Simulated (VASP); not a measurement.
# HgW in VASP: further runs

Runs on HgW. Level: LDA. Tasks: single point, relaxation of cell and atoms.

Everything below comes from runs of VASP 6.6.1. Logs are shortened: lines on timing, memory, paths and dates and some standing lists are left out, and cuts for length are marked.

## (1) The cell of the first run

Symmetry: P-6m2, No. 187, hexagonal system. Conventional cell: a = 2.880 Å, b = 2.880 Å, c = 4.768 Å, α = 90.00°, β = 90.00°, γ = 120.00°. Hg (site symmetry -6m2) has 6 Hg at 2.88 Å and 6 W at 2.91 Å within 3.8 Å. W (site symmetry -6m2) has 6 W at 2.88 Å and 6 Hg at 2.91 Å within 3.8 Å.

## (2) Single point, LDA

File INCAR:

```
ALGO = Normal
EDIFF = 1E-6
ENCUT = 520
ISIF = 2
ISMEAR = 0
LASPH = T
LCHARG = F
LREAL = F
LWAVE = F
NBANDS = 20
NELM = 100
PREC = Accurate
SIGMA = 0.0628
```

File KPOINTS:

```
k-points
0
Gamma
  11 11 10
```

File POSCAR:

```
HgW
1.0
    1.4397954914      2.4937989437      0.0000000000
   -1.4397954914      2.4937989437      0.0000000000
    0.0000000000      0.0000000000      4.7676888202
Hg W
1 1
Direct
    0.0000000000      0.0000000000      0.0000000000
    0.3333333333      0.3333333333      0.5000000000
```

Potentials or basis: VASP PAW LDA potentials, release 64 (Hg, W_sv).

The run is started by

```
> cat potpaw_LDA.64/Hg/POTCAR potpaw_LDA.64/W_sv/POTCAR > POTCAR
> mpirun -np 1 vasp_std > vasp.out
```

OUTCAR:

```text
EDIFF = 1E-6
   ENCUT = 520
   ISIF = 2
   ISMEAR = 0
   LASPH = T
   LREAL = F
   NELM = 100
   PREC = Accurate

 ion  position               nearest neighbor table
   1  0.000  0.000  0.000-   2 2.91   2 2.91   2 2.91   2 2.91   2 2.91   2 2.91
   2  0.333  0.333  0.500-   1 2.91   1 2.91   1 2.91   1 2.91   1 2.91   1 2.91

  LATTYP: Found a hexagonal cell.
 ALAT       =     2.8795909829
 C/A-ratio  =     1.6556826468

  Lattice vectors:

 A1 = (   1.4397954914,  -2.4937989437,   0.0000000000)
 A2 = (   1.4397954914,   2.4937989437,   0.0000000000)
 A3 = (   0.0000000000,   0.0000000000,   4.7676888202)

Analysis of symmetry for initial positions (statically):
=====================================================================
 Subroutine PRICEL returns:
 Original cell was already a primitive cell.

 Routine SETGRP: Setting up the symmetry group for a
 hexagonal supercell.

 Subroutine GETGRP returns: Found 12 space group operations
 (whereof 12 operations were pure point group operations)
 out of a pool of 24 trial point group operations.

The static configuration has the point symmetry D_3h.

Analysis of symmetry for dynamics (positions and initial velocities):
=====================================================================
 Subroutine PRICEL returns:
 Original cell was already a primitive cell.

 Routine SETGRP: Setting up the symmetry group for a
 hexagonal supercell.

 Subroutine GETGRP returns: Found 12 space group operations
 (whereof 12 operations were pure point group operations)
 out of a pool of 24 trial point group operations.

The dynamic configuration has the point symmetry D_3h.

 Subroutine INISYM returns: Found 12 space group operations
 (whereof 12 operations are pure point group operations),
 and found     1 'primitive' translations

----------------------------------------------------------------------------------------

                                     Primitive cell

  volume of cell :      34.2374

  direct lattice vectors                    reciprocal lattice vectors
     1.439795491  2.493798944  0.000000000     0.347271542  0.200497318  0.000000000
    -1.439795491  2.493798944  0.000000000    -0.347271542  0.200497318  0.000000000
     0.000000000  0.000000000  4.767688820     0.000000000  0.000000000  0.209745232

  length of vectors
     2.879590983  2.879590983  4.767688820     0.400994636  0.400994636  0.209745232

  position of ions in fractional coordinates (direct lattice)
     0.000000000  0.000000000  0.000000000
     0.333333333  0.333333333  0.500000000

  ion indices of the primitive-cell ions
   primitive index   ion index
                 1           1
                 2           2

----------------------------------------------------------------------------------------

 KPOINTS: k-points

Automatic generation of k-mesh.
 Grid dimensions read from file:
 generate k-points for:   11   11   10

 Generating k-lattice:

  Cartesian coordinates                     Fractional coordinates (reciprocal lattice)
     0.031570140  0.018227029  0.000000000     0.090909091 -0.000000000  0.000000000
    -0.031570140  0.018227029  0.000000000    -0.000000000  0.090909091  0.000000000
     0.000000000  0.000000000  0.020974523     0.000000000  0.000000000  0.100000000

  Length of vectors
     0.036454058  0.036454058  0.020974523

  Shift w.r.t. Gamma in fractional coordinates (k-lattice)
     0.000000000  0.000000000  0.000000000

 Subroutine IBZKPT returns following result:
 ===========================================

 Found     96 irreducible k-points:

 Following reciprocal coordinates:
            Coordinates               Weight
  0.000000  0.000000  0.000000      1.000000
  0.090909  0.000000  0.000000      6.000000
  0.181818  0.000000  0.000000      6.000000
  0.272727 -0.000000  0.000000      6.000000
  0.363636 -0.000000  0.000000      6.000000
  0.454545  0.000000  0.000000      6.000000
[... 16 lines left out ...]
  0.181818  0.090909  0.100000     12.000000
  0.272727  0.090909  0.100000     24.000000
 [... further k-points ...]
   k-points           NKPTS =     96   k-points in BZ     NKDIM =     96   number of bands    NBANDS=     20
   number of dos      NEDOS =    301   number of ions     NIONS =      2
   total plane-waves  NPLWV =  20736
   dimension x,y,z NGX =    24 NGY =   24 NGZ =   36
   dimension x,y,z NGXF=    48 NGYF=   48 NGZF=   72
   ions per type =               1   1
   NGX,Y,Z   is equivalent  to a cutoff of  13.86, 13.86, 12.55 a.u.
   NGXF,Y,Z  is equivalent  to a cutoff of  27.71, 27.71, 25.11 a.u.
 SYSTEM =  unknown system
   PREC   = accura    normal or accurate (medium, high low for compatibility)
   ISTART =      0    job   : 0-new  1-cont  2-samecut
   ICHARG =      2    charge: 1-file 2-atom 10-const
   ISPIN  =      1    spin polarized calculation?
   LNONCOLLINEAR =      F non collinear calculations
   LSORBIT =      F    spin-orbit coupling
   LASPH  =      T    aspherical Exc in radial PAW
   ENCUT  =  520.0 eV  38.22 Ry    6.18 a.u.   5.35  5.35  8.86*2*pi/ulx,y,z
   NELM   =    100;   NELMIN=  2; NELMDL= -5     # of ELM steps
   EDIFF  = 0.1E-05   stopping-criterion for ELM
   LREAL  =      F    real-space projection
   EDIFFG = 0.1E-04   stopping-criterion for IOM
   NSW    =      0    number of steps for IOM
   IBRION =     -1    ionic relax: 0-MD 1-quasi-New 2-CG
   NFREE  =      0    steps in history (QN), initial steepest desc. (CG)
   ISIF   =      2    stress and relaxation
   ISYM   =      2    0-nonsym 1-usesym 2-fastsym
   POTIM  = 0.5000    time-step for ionic-motion
   TEBEG  =    0.0;   TEEND  =   0.0 temperature during run
   PSTRESS=    0.0 pullay stress
   NELECT =      26.0000    total number of electrons
   NUPDOWN=      -1.0000    fix difference up-down
   EMIN   =  10.00;   EMAX   =-10.00  energy-range for DOS
   EFERMI =   0.00;   METHOD = LEGACY
   ISMEAR =     0;   SIGMA  =   0.06  broadening in eV -4-tet -1-fermi 0-gaus
   EFERMI_NEDOS =   21; number of points for ismear=-14 and -15
   IALGO  =     38    algorithm
   IMIX   =      4    mixing-type and parameters
     AMIX     =   0.40;   BMIX     =  1.00
     AMIX_MAG =   1.60;   BMIX_MAG =  1.00
  volume/ion in A,a.u.               =      17.12       115.52
  Fermi-wavevector in a.u.,A,eV,Ry     =   1.493594  2.822483 30.352191  2.230823
  Thomas-Fermi vector in A             =   2.605975
   LORBIT       =      0    0 simple, 1 ext, 2 COOP (PROOUT), +10 PAW based schemes
   GGA     = CA    functional components
   LHFCALC =     F    Hartree Fock is set to
   AEXX    =    0.0000 exact exchange contribution
   IVDW    =     0    specifies the selected vdW correction
   LEPSILON=     F    determine dielectric tensor
   LRPA    =     F    only Hartree local field effects (RPA)
 non-spin polarized calculation
 Gauss-broadening in eV      SIGMA  =   0.06
  energy-cutoff  :      520.00
  volume of cell :       34.24
 maximum number of plane-waves:       942
 NGX is ok and might be reduce to    24

 number of electron      25.9999998 magnetization

 Free energy of the ion-electron system (eV)
  ---------------------------------------------------
  ext. energy  EPLUGINS =         0.00000000
  ---------------------------------------------------
  free energy    TOTEN  =       -13.61651330 eV

  energy without entropy =      -13.61316567  energy(sigma->0) =      -13.61483949

 E-fermi :   7.8306     XC(G=0): -13.1991

 val. band max:        7.8237471276   @ k =   0.0909   0.0000   0.0000
 cond. band min:       7.8383984371   @ k =   0.0909   0.0000   0.1000
 fundamental gap:      0.0146513095
 Fermi energy:         7.8305698765

 k-point     1 :       0.0000    0.0000    0.0000
  band No.  band energies     occupation
      1     -65.8347      2.00000
      2     -30.5307      2.00000
      3     -29.7449      2.00000
      4     -29.7449      2.00000
      5      -3.2446      2.00000
      6      -1.3103      2.00000
[... 12 lines left out ...]
     19      22.5721      0.00000
     20      23.8959      0.00000

 k-point     2 :       0.0909    0.0000    0.0000
  band No.  band energies     occupation
      1     -65.8297      2.00000
      2     -30.5218      2.00000
      3     -29.8112      2.00000
      4     -29.7603      2.00000
      5      -2.9742      2.00000
      6      -1.1827      2.00000
[... 12 lines left out ...]
     19      22.9696      0.00000
     20      23.1345      0.00000

 k-point     3 :       0.1818    0.0000    0.0000
  band No.  band energies     occupation
      1     -65.8164      2.00000
      2     -30.4976      2.00000
      3     -29.9860      2.00000
      4     -29.8011      2.00000
      5      -2.2519      2.00000
      6      -0.8973      2.00000
[... 12 lines left out ...]
     19      22.0575      0.00000
     20      23.0923      0.00000

 k-point     4 :       0.2727   -0.0000    0.0000
  band No.  band energies     occupation
      1     -65.7989      2.00000
      2     -30.4657      2.00000
      3     -30.2090      2.00000
      4     -29.8542      2.00000
      5      -1.6720      2.00000
      6      -0.5544      2.00000
[... 12 lines left out ...]
     19      20.0721      0.00000
     20      21.6721      0.00000

 k-point     5 :       0.3636   -0.0000    0.0000
  band No.  band energies     occupation
      1     -65.7828      2.00000
      2     -30.4362      2.00000
      3     -30.4084      2.00000
      4     -29.9024      2.00000
      5      -1.7376      2.00000
      6      -0.7245      2.00000
[... 12 lines left out ...]
     19      18.3861      0.00000
     20      20.7004      0.00000
[... 353 lines left out ...]
      6      -0.7847      2.00000
[... 12 lines left out ...]
     19      18.5783      0.00000
     20      20.5056      0.00000

 k-point    22 :       0.4545    0.0000    0.1000
  band No.  band energies     occupation
      1     -65.7733      2.00000
      2     -30.5244      2.00000
      3     -30.4186      2.00000
      4     -29.9309      2.00000
      5      -1.8610      2.00000
      6      -1.0000      2.00000
[... 12 lines left out ...]
     19      17.4961      0.00000
     20      18.5711      0.00000

 k-point    23 :       0.1818    0.0909    0.1000
  band No.  band energies     occupation
      1     -65.8206      2.00000
      2     -30.5058      2.00000
      3     -29.9275      2.00000
      4     -29.7925      2.00000
      5      -2.4038      2.00000
      6      -0.9319      2.00000
[... 12 lines left out ...]
     19      21.1626      0.00000
     20      23.2223      0.00000

 k-point    24 :       0.2727    0.0909    0.1000
  band No.  band energies     occupation
      1     -65.8052      2.00000
      2     -30.4776      2.00000
      3     -30.1162      2.00000
      4     -29.8496      2.00000
      5      -1.6233      2.00000
      6      -0.6792      2.00000
[... 12 lines left out ...]
     19      19.7468      0.00000
     20      22.4781      0.00000

 [... further k-points ...]
[... 5 lines left out ...]
  --------------------------------------------------------------------------------------
  -------------------------------------------------------------------------------------
  Total        0.4541335      0.4541335      0.5326244      0.0000000      0.0000000      0.0000000
  in kB       21.2517140     21.2517140     24.9247891      0.0000000      0.0000000      0.0000000
  external PRESSURE =      22.4760723 kB  Pullay stress =       0.0000000 kB

 VOLUME and BASIS-vectors are now :
 -----------------------------------------------------------------------------
  energy-cutoff  :      520.00
  volume of cell :       34.24
      direct lattice vectors                 reciprocal lattice vectors
     1.439795491  2.493798944  0.000000000     0.347271542  0.200497318  0.000000000
    -1.439795491  2.493798944  0.000000000    -0.347271542  0.200497318  0.000000000
     0.000000000  0.000000000  4.767688820     0.000000000  0.000000000  0.209745232

 POSITION                                       TOTAL-FORCE (eV/Angst)
 -----------------------------------------------------------------------------------
      0.00000      0.00000      0.00000        -0.000000      0.000000      0.000000
      0.00000      1.66253      2.38384         0.000000     -0.000000      0.000000
 -----------------------------------------------------------------------------------
    total drift:                                0.000000      0.000000      0.000000

  FREE ENERGIE OF THE ION-ELECTRON SYSTEM (eV)
  ---------------------------------------------------
  free  energy   TOTEN  =       -13.6165133009 eV

  energy  without entropy=      -13.6131656696  energy(sigma->0) =      -13.61483949
```

Run time: 74 s. Hardware: 1 thread of Intel Xeon Platinum 8259CL at 2.50GHz (Skylake/Cascade Lake), shared host; peak memory 0.19 GiB.

Results:

```yaml
Free_energy: -13.6165 eV
Pressure: 2.2 GPa
Band_gap_on_the_k_mesh: zero (bands 13 and 14 overlap by 0.56 eV)
```

Stress tensor (GPa, compression positive):
```
2.13 0.00 0.00
0.00 2.13 0.00
0.00 0.00 2.49
```

Levels at points of the mesh, in eV from the Fermi level:
```tsv
k point	band 11	band 12	band 13	band 14	band 15	band 16
(0.00, 0.00, 0.00)	-4.03	-1.69	-0.28	-0.28	2.30	2.30
(0.00, 0.00, 0.50)	-6.96	-2.54	-0.10	-0.10	2.26	2.26
```

Caveat: spin-orbit coupling is left out, which moves the levels of the heavy elements.

## (3) Relaxation of cell and atoms, LDA

This run uses another cell than the first one, of 18.38 Å³/atom.

File INCAR:

```
PREC = Accurate ; ENCUT = 600
EDIFF = 1E-6 ; ISMEAR = 0
SIGMA = 0.0628 ; LREAL = False
LASPH = True ; NELM = 100
ALGO = Normal ; ISIF = 3
LWAVE = False ; LCHARG = False
GGA = CA ; IBRION = 2
NSW = 60 ; EDIFFG = -0.03
```

File KPOINTS:

```
Automatic mesh
0
Gamma
  11 11 10
```

File POSCAR:

```
HgW
1.0
    1.7563379500      3.0420619000      0.0000000000
   -1.7563379500      3.0420619000      0.0000000000
    0.0000000000      0.0000000000      3.4397480100
Hg W
1 1
Direct
    0.0000000000      0.0000000000      0.0000000000
    0.3333000000      0.3334000000      0.5000000000
```

Potentials or basis: VASP PAW LDA potentials, release 64 (Hg, W_sv).

The run is started by

```
> cat potpaw_LDA.64/Hg/POTCAR potpaw_LDA.64/W_sv/POTCAR > POTCAR
> mpirun -np 1 vasp_std > vasp.out
```

It took 26 min on 1 thread of Intel Xeon Platinum 8259CL at 2.50GHz (Skylake/Cascade Lake), shared host; peak memory 0.3 GiB.

Results (log left out):

* Free energy: -13.6126 eV
* Relaxed volume: 17.29 Å³/atom
* Relaxed cell: a = 2.885 Å, b = 2.889 Å, c = 4.788 Å, α = 90.00°, β = 90.00°, γ = 60.04°
* Space group after relaxing (to 0.1 Å): P-6m2 (No. 187)
* Energy gained by relaxing: 1016.1 meV/atom
* Ionic steps: 13
* Pressure after relaxing: 0.1 GPa
* Band gap on the k mesh: zero (bands 13 and 14 overlap by 0.56 eV)

Stress tensor (GPa, compression positive):
```
 0.16 -0.13  0.00
-0.13  0.02  0.00
 0.00  0.00 -0.01
```

The path:
```tsv
step	energy change (eV)	largest force (eV/Å)	pressure (GPa)	volume (Å³)
1	0.0000	0.0019	9.72	36.76
2	-0.0038	0.0008	-16.63	42.90
3	-0.1332	0.0001	-6.06	39.68
4	-0.5282	0.0011	-10.82	39.61
5	-1.8846	0.0003	-14.18	37.38
6	-1.8921	0.0001	13.78	32.92
7	-2.0231	0.0001	-2.27	35.01
8	-2.0232	0.0001	-1.96	34.96
9	-2.0314	0.0004	-0.78	34.72
10	-2.0321	0.0006	-0.24	34.62
11	-2.0321	0.0006	-0.28	34.62
12	-2.0321	0.0007	0.16	34.56
13	-2.0322	0.0007	0.06	34.58
```

Final structure:
```xyz
2
Lattice="1.4427 2.4989 0.0000 -1.4464 2.5010 0.0000 0.0000 0.0000 4.7875" Properties=species:S:1:pos:R:3 pbc="T T T"
Hg    1.4426    2.4990    0.0000
W    -0.0012    1.6666    2.3938
```

Levels at points of the mesh, in eV from the Fermi level:
| k point | band 11 | band 12 | band 13 | band 14 | band 15 | band 16 |
| --- | --- | --- | --- | --- | --- | --- |
| (0.00, 0.00, 0.00) | -4.00 | -1.67 | -0.29 | -0.25 | 2.27 | 2.28 |
| (0.00, 0.00, 0.50) | -6.92 | -2.51 | -0.11 | -0.08 | 2.23 | 2.24 |

Caveat: a cell axis changed by over 15 % at a fixed basis, so the end point is rough; spin-orbit coupling is left out, which moves the levels of the heavy elements.
